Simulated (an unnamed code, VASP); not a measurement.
# PbSeS: VASP beside the unnamed code

```
Pb S Se
1.0
     3.80244    0.00000    0.00000
    -1.90122    3.29301    0.00000
     0.00000    0.00000   30.60343
Pb S Se
1 1 1
Direct
  0.33333 0.66667 0.29637
  0.66667 0.33333 0.34949
  0.66667 0.33333 0.23639
```

Alike in both runs: task single point; functional LDA; k mesh 12 × 12 × 1; occupations fermi-dirac, width 0.02 eV; no spin polarisation.

```csv
,VASP,unnamed code
version,VASP 6.6.1,unnamed code
potentials or method,"VASP PAW LDA potentials, release 64 (Pb_d, S, Se)","plane waves, PAW"
plane-wave cutoff (eV),520,420
valence electrons in the cell,26,36
```

```csv
,VASP,unnamed code,unnamed code less VASP
rms of the force components (eV/Å),0.091,0.089,-0.0014
```

LDA's correlation is that of Perdew and Zunger in VASP and of Perdew and Wang (1992) in the unnamed code. Atom by atom the forces differ by 0.003 eV/Å (rms over components). VASP's potentials hold 26 valence electrons a cell and the unnamed code's 36, so a difference there can come from the potentials and not from the codes.

Neither program's run includes spin-orbit coupling.

How long it took:

- unnamed code: 6.6 s of wall time on 4 threads of an AMD EPYC 7R43 (Zen 3), started by `dft run input.yaml --threads 4 --pin off --max-ram 5529MiB --backend cpu --events-out ev --progress --plain --runs-dir out`.

Each time is that of a single run on a shared host, so it is rough. A time includes anything else that the run computed. The unnamed code was a development build.
